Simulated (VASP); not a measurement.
SnO2:

```
Sn O
1.0
     5.17526    0.00000    0.00000
     0.00000    5.17526    0.00000
     0.00000    0.00000    5.17526
Sn O
4 8
Cartesian
  0.0000 0.0000 0.0000
  2.5876 0.0000 2.5876
  2.5876 2.5876 0.0000
  0.0000 2.5876 2.5876
  3.4214 4.3415 0.8337
  4.3415 0.8337 3.4214
  0.8337 3.4214 4.3415
  1.7539 1.7539 1.7539
  3.4214 3.4214 3.4214
  4.3415 1.7539 0.8337
  0.8337 4.3415 1.7539
  1.7539 0.8337 4.3415
```

| Property | Result |
| --- | --- |
| Program | VASP 6.6.1 |
| Task | relaxation of cell and atoms |
| Functional | PBEsol |
| Dispersion | D3(BJ) |
| Potentials or basis | VASP PAW PBE potentials, release 64 (Sn_d, O) |
| Cutoff | 600 eV |
| k mesh | 5 × 5 × 5 |
| Occupations | fermi-dirac, width 0.05 eV |
| Spin | no spin polarisation |

At the start: pressure -9.6 GPa; volume 11.55 Å³/atom.

Question: How do energy, volume and symmetry change on relaxing?

Answer: Over 9 steps the energy falls by 17.3 meV/atom and the volume is 11.00 Å³/atom (-4.8 %); space group Pa-3 (No. 205, to 0.1 Å) before and after.

Step by step:
```csv
step,energy change (eV),largest force (eV/Å),pressure (GPa),volume (Å³)
1,0.0000,0.0230,-9.58,138.61
2,0.0667,0.0914,13.49,125.21
3,-0.2067,0.0256,-0.10,132.11
4,-0.2067,0.0267,0.10,131.98
5,-0.2069,0.0220,-0.12,132.10
6,-0.2070,0.0195,-0.23,132.17
7,-0.2071,0.0173,-0.19,132.14
8,-0.2074,0.0110,-0.12,132.08
9,-0.2076,0.0008,0.07,131.94
```

Final structure:
```yaml
crystal:
  lattice:
    - [5.09091, 0.00000, 0.00000]
    - [0.00000, 5.09091, 0.00000]
    - [0.00000, 0.00000, 5.09091]
  atoms:
    - { symbol: Sn, position: [0.00000, 0.00000, 0.00000] }
    - { symbol: Sn, position: [0.50000, 0.00000, 0.50000] }
    - { symbol: Sn, position: [0.50000, 0.50000, 0.00000] }
    - { symbol: Sn, position: [0.00000, 0.50000, 0.50000] }
    - { symbol: O, position: [0.66015, 0.83985, 0.16015] }
    - { symbol: O, position: [0.83985, 0.16015, 0.66015] }
    - { symbol: O, position: [0.16015, 0.66015, 0.83985] }
    - { symbol: O, position: [0.33985, 0.33985, 0.33985] }
    - { symbol: O, position: [0.66015, 0.66015, 0.66015] }
    - { symbol: O, position: [0.83985, 0.33985, 0.16015] }
    - { symbol: O, position: [0.16015, 0.83985, 0.33985] }
    - { symbol: O, position: [0.33985, 0.16015, 0.83985] }
```

Caveat: the PAW data sets were made with another functional, which shifts forces and pressure a little.

Timing: the PBEsol+D3(BJ) cell relaxation behind this (12 atoms in its input) took 5.7 min on one MPI rank of Intel Xeon 6975P-C (Granite Rapids). Launch command: `mpirun -np 1 vasp_std > vasp.out`. The host was shared with other jobs, which can slow a run.
